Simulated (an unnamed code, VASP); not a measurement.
## Two plane-wave programs on Ta3AlN4

The input INCAR:

```
SYSTEM = Ta3AlN4
ALGO = Normal
EDIFF = 1E-6
EDIFFG = -0.04
ENCUT = 600
GGA = PE
IBRION = 2
ISIF = 3
ISMEAR = 0
LASPH = .True.
LCHARG = .False.
LREAL = .False.
LWAVE = .False.
NELM = 80
NSW = 90
PREC = Accurate
SIGMA = 0.1
```

The input KPOINTS:

```
k-points
0
Gamma
  6 6 2
  0 0 0
```

Contents of POSCAR:

```
Ta3AlN4
1.0
    3.3573092400      0.0000000000      0.0000000000
    0.0000000000      3.3573092400      0.0000000000
    0.0000000000      0.0000000000      9.4959045300
Ta Al N
3 1 4
Direct
    0.0000000000      0.0000000000      0.7500000000
    0.5000000000      0.5000000000      0.0000000000
    0.0000000000      0.0000000000      0.2500000000
    0.5000000000      0.5000000000      0.5000000000
    0.0000000000      0.0000000000      0.0000000000
    0.5000000000      0.5000000000      0.2500000000
    0.0000000000      0.0000000000      0.5000000000
    0.5000000000      0.5000000000      0.7500000000
```

Input for the unnamed code:

```yaml
crystal:
  lattice:
    - [3.35730924, 0.0, 0.0]
    - [0.0, 3.35730924, 0.0]
    - [0.0, 0.0, 9.49590453]
  atoms:
    - { symbol: Ta, position: [0.0, 0.0, 0.75] }
    - { symbol: Ta, position: [0.5, 0.5, 0.0] }
    - { symbol: Ta, position: [0.0, 0.0, 0.25] }
    - { symbol: Al, position: [0.5, 0.5, 0.5] }
    - { symbol: "N", position: [0.0, 0.0, 0.0] }
    - { symbol: "N", position: [0.5, 0.5, 0.25] }
    - { symbol: "N", position: [0.0, 0.0, 0.5] }
    - { symbol: "N", position: [0.5, 0.5, 0.75] }
basis:
  ecutwfc: 420
kpoints:
  mp_grid: { grid: [6, 6, 2] }
hamiltonian:
  xc: pbe
scf:
  occupations: { method: gaussian, width: 0.1 }
  lower_state_search: "off"
output:
  forces: true
  stress: true
  eigenvalues: true
relax:
  adjacent_minimum: "off"
  f_tol: 0.04
  max_steps: 70
  cell: { stress_tol: 0.4 }
```

Alike in both runs: task relaxation of cell and atoms; functional PBE; k mesh 6 × 6 × 2; occupations gaussian, width 0.1 eV; no spin polarisation.

```csv
,VASP,unnamed code
version,VASP 6.6.1,unnamed code
potentials or method,"VASP PAW PBE potentials, release 64 (Ta_pv, Al, N), cutoff 600 eV","scalar-relativistic, plane waves, PAW"
valence electrons in the cell,56,62
```

```csv
,VASP,unnamed code,unnamed code less VASP
"gap on the k mesh at the Fermi level, each at its own relaxed structure (eV)",none,none,-
relaxed volume (Å³/atom),10.39,10.38,-0.018
relaxed length of the cell vector where the two differ most in proportion (Å),3.085,3.083,-0.0022
```

A gap of «none» marks a metal or a gap that the smearing closes. VASP's potentials hold 56 valence electrons a cell and the unnamed code's 62, so a difference there can come from the potentials and not from the codes.

Spin-orbit coupling is off throughout. Noted on VASP's run: the volume moved by over 15 %.

Run times:

|  | unnamed code | VASP |
| --- | --- | --- |
| wall time | 92 s | not given |
| run on | 1 thread | 1 core |
| processor | Intel Xeon at 2.5 GHz (Skylake/Cascade Lake) | Intel Xeon 6975P-C (Granite Rapids) |
| launch command | `dft run input.yaml --threads 1 --pin off --max-ram 2560MiB --backend cpu --events-out ev --progress --plain --runs-dir out` | `mpirun -np 1 vasp_std > vasp.out` |

Each run was timed once on a host shared with other jobs, which can slow it. The unnamed code's time covers its whole relaxation, of 9 steps. The unnamed code was a development build.
